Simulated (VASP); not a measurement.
# Ta2Nb3B (P-4m2) in VASP: single point with PBE

Aim: the single point of Ta2Nb3B with PBE.

Program: VASP 6.6.1. These are calculated values, not measurements. Logs are shortened: lines on timing, memory, paths and dates and some standing lists are left out, and cuts for length are marked.

**1. The cell of the first run**

It takes space group P-4m2 (No. 115, tetragonal). The conventional cell has a = 3.306 Å, b = 3.306 Å, c = 9.278 Å, α = 90.00°, β = 90.00°, γ = 90.00°. Ta (site symmetry 2mm) has 7 Nb at 2.71 to 3.31 Å and 2 B at 2.71 Å and 4 Ta at 3.31 Å within 3.6 Å. Nb (site symmetry 2mm) has 8 Nb at 2.85 to 3.31 Å and 5 Ta at 2.88 to 3.31 Å within 3.8 Å. Within 3.1 Å of Nb (site symmetry -4m2) lie 4 B at 2.34 Å and 4 Ta at 2.71 Å. B (site symmetry -4m2) has 4 Nb at 2.34 Å and 4 Ta at 2.71 Å within 3.1 Å.

The cell was generated, and may not be a known phase.

**2. Single point, PBE**

File INCAR:

```
PREC = Accurate
ENCUT = 500
EDIFF = 1E-6
ISMEAR = 0
SIGMA = 0.2
LREAL = False
LASPH = True
NELM = 120
ALGO = Normal
ISIF = 2
LWAVE = False
LCHARG = True
GGA = PE
LELF = True
LVHAR = True
NBANDS = 41
GGA_COMPAT = False
```

File KPOINTS:

```
Automatic mesh
0
Gamma
  5 5 2
```

File POSCAR:

```
Ta2Nb3B
1.0
    3.3063440126      0.0000000000      0.0000000000
    0.0000000000      3.3063440126      0.0000000000
    0.0000000000      0.0000000000      9.2778624842
Ta Nb B
2 3 1
Direct
    0.0000000000      0.5000000000      0.7689999730
    0.5000000000      0.0000000000      0.2310000270
    0.0000000000      0.5000000000      0.4122649465
    0.5000000000      0.0000000000      0.5877350535
    0.5000000000      0.5000000000      0.0000000000
    0.0000000000      0.0000000000      0.0000000000
```

Potentials or basis: VASP PAW PBE potentials, release 64 (Ta_pv, Nb_sv, B).

On the command line:

```console
> cat potpaw_PBE.64/Ta_pv/POTCAR potpaw_PBE.64/Nb_sv/POTCAR potpaw_PBE.64/B/POTCAR > POTCAR
> mpirun -np 1 vasp_std > vasp.out
```

OUTCAR:

```text
PREC = Accurate
   ENCUT = 500
   EDIFF = 1E-6
   ISMEAR = 0
   LREAL = False
   LASPH = True
   NELM = 120
   ISIF = 2
   GGA = PE

 ion  position               nearest neighbor table
   1  0.000  0.500  0.769-   5 2.71   6 2.71   6 2.71   5 2.71   4 2.88   4 2.88   4 2.88   4 2.88
                             3 3.31
   2  0.500  0.000  0.231-   5 2.71   6 2.71   5 2.71   6 2.71   3 2.88   3 2.88   3 2.88   3 2.88
                             4 3.31
   3  0.000  0.500  0.412-   4 2.85   4 2.85   4 2.85   4 2.85   2 2.88   2 2.88   2 2.88   2 2.88
                             1 3.31
   4  0.500  0.000  0.588-   3 2.85   3 2.85   3 2.85   3 2.85   1 2.88   1 2.88   1 2.88   1 2.88
                             2 3.31
   5  0.500  0.500  0.000-   6 2.34   6 2.34   6 2.34   6 2.34   2 2.71   1 2.71   1 2.71   2 2.71

   6  0.000  0.000  0.000-   5 2.34   5 2.34   5 2.34   5 2.34   2 2.71   2 2.71   1 2.71   1 2.71

  LATTYP: Found a simple tetragonal cell.
 ALAT       =     3.3063440126
 C/A-ratio  =     2.8060789951

  Lattice vectors:

 A1 = (   3.3063440126,   0.0000000000,   0.0000000000)
 A2 = (   0.0000000000,   3.3063440126,   0.0000000000)
 A3 = (   0.0000000000,   0.0000000000,   9.2778624842)

Analysis of symmetry for initial positions (statically):
=====================================================================
 Subroutine PRICEL returns:
 Original cell was already a primitive cell.

 Routine SETGRP: Setting up the symmetry group for a
 simple tetragonal supercell.

 Subroutine GETGRP returns: Found  8 space group operations
 (whereof  8 operations were pure point group operations)
 out of a pool of 16 trial point group operations.

The static configuration has the point symmetry D_2d.

Analysis of symmetry for dynamics (positions and initial velocities):
=====================================================================
 Subroutine PRICEL returns:
 Original cell was already a primitive cell.

 Routine SETGRP: Setting up the symmetry group for a
 simple tetragonal supercell.

 Subroutine GETGRP returns: Found  8 space group operations
 (whereof  8 operations were pure point group operations)
 out of a pool of 16 trial point group operations.

The dynamic configuration has the point symmetry D_2d.

 Subroutine INISYM returns: Found  8 space group operations
 (whereof  8 operations are pure point group operations),
 and found     1 'primitive' translations

----------------------------------------------------------------------------------------

                                     Primitive cell

  volume of cell :     101.4248

  direct lattice vectors                    reciprocal lattice vectors
     3.306344013  0.000000000  0.000000000     0.302448867  0.000000000  0.000000000
     0.000000000  3.306344013  0.000000000     0.000000000  0.302448867  0.000000000
     0.000000000  0.000000000  9.277862484     0.000000000  0.000000000  0.107783447

  length of vectors
     3.306344013  3.306344013  9.277862484     0.302448867  0.302448867  0.107783447

  position of ions in fractional coordinates (direct lattice)
     0.000000000  0.500000000  0.768999973
     0.500000000  0.000000000  0.231000027
     0.000000000  0.500000000  0.412264947
     0.500000000  0.000000000  0.587735053
     0.500000000  0.500000000  0.000000000
     0.000000000  0.000000000  0.000000000

  ion indices of the primitive-cell ions
   primitive index   ion index
                 1           1
                 2           2
                 3           3
                 4           4
                 5           5
                 6           6

----------------------------------------------------------------------------------------

 KPOINTS: Automatic mesh

Automatic generation of k-mesh.
 Grid dimensions read from file:
 generate k-points for:    5    5    2

 Generating k-lattice:

  Cartesian coordinates                     Fractional coordinates (reciprocal lattice)
     0.060489773  0.000000000  0.000000000     0.200000000  0.000000000  0.000000000
     0.000000000  0.060489773  0.000000000     0.000000000  0.200000000  0.000000000
     0.000000000  0.000000000  0.053891724     0.000000000  0.000000000  0.500000000

  Length of vectors
     0.060489773  0.060489773  0.053891724

  Shift w.r.t. Gamma in fractional coordinates (k-lattice)
     0.000000000  0.000000000  0.000000000

 Subroutine IBZKPT returns following result:
 ===========================================

 Found     12 irreducible k-points:

 Following reciprocal coordinates:
            Coordinates               Weight
  0.000000  0.000000  0.000000      1.000000
  0.200000  0.000000  0.000000      4.000000
  0.400000  0.000000  0.000000      4.000000
  0.200000  0.200000  0.000000      4.000000
  0.400000  0.200000  0.000000      8.000000
  0.400000  0.400000  0.000000      4.000000
  0.000000  0.000000  0.500000      1.000000
  0.200000  0.000000  0.500000      4.000000
  0.400000  0.000000  0.500000      4.000000
  0.200000  0.200000  0.500000      4.000000
  0.400000  0.200000  0.500000      8.000000
  0.400000  0.400000  0.500000      4.000000
   k-points           NKPTS =     12   k-points in BZ     NKDIM =     12   number of bands    NBANDS=     41
   number of dos      NEDOS =    301   number of ions     NIONS =      6
   total plane-waves  NPLWV =  40320
   dimension x,y,z NGX =    24 NGY =   24 NGZ =   70
   dimension x,y,z NGXF=    48 NGYF=   48 NGZF=  140
   ions per type =               2   3   1
   NGX,Y,Z   is equivalent  to a cutoff of  12.07, 12.07, 12.54 a.u.
   NGXF,Y,Z  is equivalent  to a cutoff of  24.13, 24.13, 25.09 a.u.
 SYSTEM =  unknown system
   PREC   = accura    normal or accurate (medium, high low for compatibility)
   ISTART =      0    job   : 0-new  1-cont  2-samecut
   ICHARG =      2    charge: 1-file 2-atom 10-const
   ISPIN  =      1    spin polarized calculation?
   LNONCOLLINEAR =      F non collinear calculations
   LSORBIT =      F    spin-orbit coupling
   LASPH  =      T    aspherical Exc in radial PAW
   ENCUT  =  500.0 eV  36.75 Ry    6.06 a.u.   6.03  6.03 16.92*2*pi/ulx,y,z
   NELM   =    120;   NELMIN=  2; NELMDL= -5     # of ELM steps
   EDIFF  = 0.1E-05   stopping-criterion for ELM
   LREAL  =      F    real-space projection
   EDIFFG = 0.1E-04   stopping-criterion for IOM
   NSW    =      0    number of steps for IOM
   IBRION =     -1    ionic relax: 0-MD 1-quasi-New 2-CG
   NFREE  =      0    steps in history (QN), initial steepest desc. (CG)
   ISIF   =      2    stress and relaxation
   ISYM   =      2    0-nonsym 1-usesym 2-fastsym
   POTIM  = 0.5000    time-step for ionic-motion
   TEBEG  =    0.0;   TEEND  =   0.0 temperature during run
   PSTRESS=    0.0 pullay stress
   NELECT =      64.0000    total number of electrons
   NUPDOWN=      -1.0000    fix difference up-down
   EMIN   =  10.00;   EMAX   =-10.00  energy-range for DOS
   EFERMI =   0.00;   METHOD = LEGACY
   ISMEAR =     0;   SIGMA  =   0.20  broadening in eV -4-tet -1-fermi 0-gaus
   EFERMI_NEDOS =   21; number of points for ismear=-14 and -15
   IALGO  =     38    algorithm
   IMIX   =      4    mixing-type and parameters
     AMIX     =   0.40;   BMIX     =  1.00
     AMIX_MAG =   1.60;   BMIX_MAG =  1.00
  volume/ion in A,a.u.               =      16.90       114.07
  Fermi-wavevector in a.u.,A,eV,Ry     =   1.404171  2.653499 26.826574  1.971698
  Thomas-Fermi vector in A             =   2.526760
   LORBIT       =      0    0 simple, 1 ext, 2 COOP (PROOUT), +10 PAW based schemes
   GGA     = PE    functional components
   LHFCALC =     F    Hartree Fock is set to
   AEXX    =    0.0000 exact exchange contribution
   IVDW    =     0    specifies the selected vdW correction
   LEPSILON=     F    determine dielectric tensor
   LRPA    =     F    only Hartree local field effects (RPA)
 non-spin polarized calculation
 Gauss-broadening in eV      SIGMA  =   0.20
  energy-cutoff  :      500.00
  volume of cell :      101.42
 maximum number of plane-waves:      2598
   NGX = 13   NGY = 13   NGZ = 33

 number of electron      64.0000007 magnetization

 Free energy of the ion-electron system (eV)
  ---------------------------------------------------
  ext. energy  EPLUGINS =         0.00000000
  ---------------------------------------------------
  free energy    TOTEN  =       -59.78589123 eV

  energy without entropy =      -59.68495127  energy(sigma->0) =      -59.73542125

 E-fermi :   8.4683     XC(G=0): -12.2442

 val. band max:        8.4208754702   @ k =   0.4000   0.0000   0.0000
 cond. band min:       8.4888925247   @ k =   0.0000   0.0000   0.0000
 fundamental gap:      0.0680170545
 Fermi energy:         8.4683318077

 k-point     1 :       0.0000    0.0000    0.0000
  band No.  band energies     occupation
      1     -45.9698      2.00000
      2     -45.9635      2.00000
      3     -45.7461      2.00000
      4     -25.7545      2.00000
      5     -25.6656      2.00000
      6     -25.6579      2.00000
[... 33 lines left out ...]
     40      10.6652      0.00000
     41      10.7048      0.00000

 k-point     2 :       0.2000    0.0000    0.0000
  band No.  band energies     occupation
      1     -45.9627      2.00000
      2     -45.9366      2.00000
      3     -45.7604      2.00000
      4     -25.7536      2.00000
      5     -25.7305      2.00000
      6     -25.7061      2.00000
[... 33 lines left out ...]
     40      11.2330      0.00000
     41      11.4162      0.00000

 k-point     3 :       0.4000    0.0000    0.0000
  band No.  band energies     occupation
      1     -45.9512      2.00000
      2     -45.8719      2.00000
      3     -45.8045      2.00000
      4     -25.8473      2.00000
      5     -25.8445      2.00000
      6     -25.7149      2.00000
[... 347 lines left out ...]
      2     -45.8587      2.00000
      3     -45.8041      2.00000
      4     -25.8420      2.00000
      5     -25.8361      2.00000
      6     -25.7115      2.00000
[... 33 lines left out ...]
     40      11.8785      0.00000
     41      12.1729      0.00000

 k-point    12 :       0.4000    0.4000    0.5000
  band No.  band energies     occupation
      1     -45.9326      2.00000
      2     -45.8309      2.00000
      3     -45.8100      2.00000
      4     -25.8526      2.00000
      5     -25.8255      2.00000
      6     -25.8235      2.00000
[... 33 lines left out ...]
     40      12.2546      0.00000
     41      12.3877      0.00000

------------------------ aborting loop because EDIFF is reached ----------------------------------------

  FORCE on cell =-STRESS in cart. coord.  units (eV):
  Direction    XX          YY          ZZ          XY          YZ          ZX
  --------------------------------------------------------------------------------------
  -------------------------------------------------------------------------------------
  Total       -0.2503060     -0.2503060      0.1903864      0.0000000      0.0000000      0.0000000
  in kB       -3.9540107     -3.9540107      3.0074782      0.0000000      0.0000000      0.0000000
  external PRESSURE =      -1.6335144 kB  Pullay stress =       0.0000000 kB

 VOLUME and BASIS-vectors are now :
 -----------------------------------------------------------------------------
  energy-cutoff  :      500.00
  volume of cell :      101.42
      direct lattice vectors                 reciprocal lattice vectors
     3.306344013  0.000000000  0.000000000     0.302448867  0.000000000  0.000000000
     0.000000000  3.306344013  0.000000000     0.000000000  0.302448867  0.000000000
     0.000000000  0.000000000  9.277862484     0.000000000  0.000000000  0.107783447

 POSITION                                       TOTAL-FORCE (eV/Angst)
 -----------------------------------------------------------------------------------
      0.00000      1.65317      7.13468        -0.000000      0.000000     -0.084449
      1.65317      0.00000      2.14319         0.000000      0.000000      0.084449
      0.00000      1.65317      3.82494        -0.000000      0.000000     -0.034821
      1.65317      0.00000      5.45293        -0.000000      0.000000      0.034821
      1.65317      1.65317      0.00000        -0.000000     -0.000000      0.000000
      0.00000      0.00000      0.00000        -0.000000      0.000000      0.000000
 -----------------------------------------------------------------------------------
    total drift:                                0.000000     -0.000000     -0.000000

  FREE ENERGIE OF THE ION-ELECTRON SYSTEM (eV)
  ---------------------------------------------------
  free  energy   TOTEN  =       -59.7858912329 eV

  energy  without entropy=      -59.6849512678  energy(sigma->0) =      -59.73542125
```

Wall time 45 s (1 thread of Intel Xeon (Emerald Rapids), shared host); peak memory 0.21 GiB.

What came out:

- Free energy: -59.7859 eV
- Pressure: -0.2 GPa
- Largest force: 0.084 eV/Å
- Band gap on the k mesh: zero (bands 32 and 33 overlap by 0.70 eV)

Forces in eV/Å, atoms in the order of the input:
```
Ta   0.000  0.000 -0.084
Ta   0.000  0.000  0.084
Nb   0.000  0.000 -0.035
Nb   0.000  0.000  0.035
Nb   0.000  0.000  0.000
B    0.000  0.000  0.000
```

Levels at points of the mesh, in eV from the Fermi level:
| k point | band 29 | band 30 | band 31 | band 32 | band 33 | band 34 | band 35 | band 36 |
| --- | --- | --- | --- | --- | --- | --- | --- | --- |
| (0.00, 0.00, 0.00) | -0.68 | 0.02 | 0.02 | 0.23 | 0.58 | 0.78 | 0.78 | 1.64 |
| (0.00, 0.00, 0.50) | -0.66 | 0.05 | 0.05 | 0.53 | 0.53 | 0.66 | 0.89 | 1.05 |

Caveat: the k points lie up to 0.38 Å⁻¹ apart, too coarse for converged energies and pressures of a metal; spin-orbit coupling is left out, which moves the levels of the heavy elements.

The gap in the log of VASP goes by the Fermi energy; the results here count the filled bands.